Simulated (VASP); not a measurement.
Runs of VASP 6.6.1 on KCl (zincblende type). The structure is that of space group F-43m (No. 216), or close to it. The cells are those of the table. 

```csv
task,cell,cutoff (eV),gap on the mesh (eV),pressure (GPa)
relaxation of cell and atoms,"relaxed from a = 4.547 Å, angles 60.0°, 2 atoms",600,(b),0.0
electric field gradients,"a = 5.026 Å, angles 60.0°, 2 atoms",520,4.69,-0.2
single point,"a = 4.993 Å, angles 60.0°, 2 atoms",520,4.73,(a)
single point,"a = 5.026 Å, angles 60.0°, 2 atoms",520,4.69,-0.2
single point,"a = 5.091 Å, angles 60.0°, 2 atoms",520,4.62,-0.5
single point,"a = 4.959 Å, angles 60.0°, 2 atoms",520,4.78,(c)
electric field gradients,"a = 4.892 Å, angles 60.0°, 2 atoms",520,4.86,0.9
```

Alike in all rows: level PBE; potentials or basis VASP PAW PBE potentials, release 64 (K_sv, Cl); no spin polarisation; k mesh 11 × 11 × 11; smearing fermi-dirac 0.03 eV.

Task: Fill in the values left out.

Result: (a) 0.1; (b) 4.72; (c) 0.3.

Caveats: an odd mesh through Γ misses points on the zone boundary, where band edges can lie.

Timing: 7 timed runs behind this (inputs of 2 atoms) took 61 s to 2.3 min of wall time each (median 69 s), on one MPI rank of Intel Xeon Platinum 8259CL (Skylake/Cascade Lake). The hosts were shared with other jobs, which can slow a run.
